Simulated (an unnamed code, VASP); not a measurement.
**Two plane-wave programs on AlNi**

```xyz
6
Lattice="0.0000 -2.8618 0.0000 0.0000 0.0000 -2.8618 9.2855 -0.7155 -0.7155" Properties=species:S:1:pos:R:3 pbc="T T T"
Al    0.7155   -2.8618    0.0000
Al    3.5773   -2.8618    0.0000
Al    6.4391   -2.8618    0.0000
Ni    7.8700   -1.4309   -1.4309
Ni    2.1464   -1.4309   -1.4309
Ni    5.0082   -1.4309   -1.4309
```

Alike in both runs: task single point; functional PBEsol; k mesh 15 × 15 × 5; occupations gaussian, width 0.15 eV; no spin polarisation.

|  | VASP | unnamed code |
| --- | --- | --- |
| version | VASP 6.6.1 | unnamed code |
| potentials or method | VASP PAW PBE potentials, release 64 (Al, Ni) | scalar-relativistic, plane waves, PAW |
| plane-wave cutoff (eV) | 520 | 520 |
| valence electrons in the cell | 39 | 63 |

```tsv
	VASP	unnamed code	unnamed code less VASP
gap on the k mesh at the Fermi level (eV)	none	none	-
pressure (GPa)	-4.0	-4.3	-0.26
traceless stress, the component that is largest in VASP (GPa)	2.36	2.33	-0.024
rms of the force components (eV/Å)	0.256	0.257	+0.0007
```

VASP's potentials were made for PBE, not for PBEsol, and the unnamed code warns of the same on its side. Atom by atom the forces differ by 0.004 eV/Å (rms over components). A gap of «none» marks a metal or a gap that the smearing closes. With one functional, cell and mesh, what is left measures potentials, basis and numerics. VASP's potentials hold 39 valence electrons a cell and the unnamed code's 63, so a difference there can come from the potentials and not from the codes.

Cost of the runs:

- unnamed code: 33 s of wall time on 4 threads of an Arm Neoverse V1, started by `dft run input.yaml --threads 4 --pin off --max-ram 8192MiB --backend cpu --events-out ev --progress --plain --runs-dir out`.

Each run was timed once on a shared host, so it is rough. A run may also have computed things that aren't shown. The unnamed code was a development build.
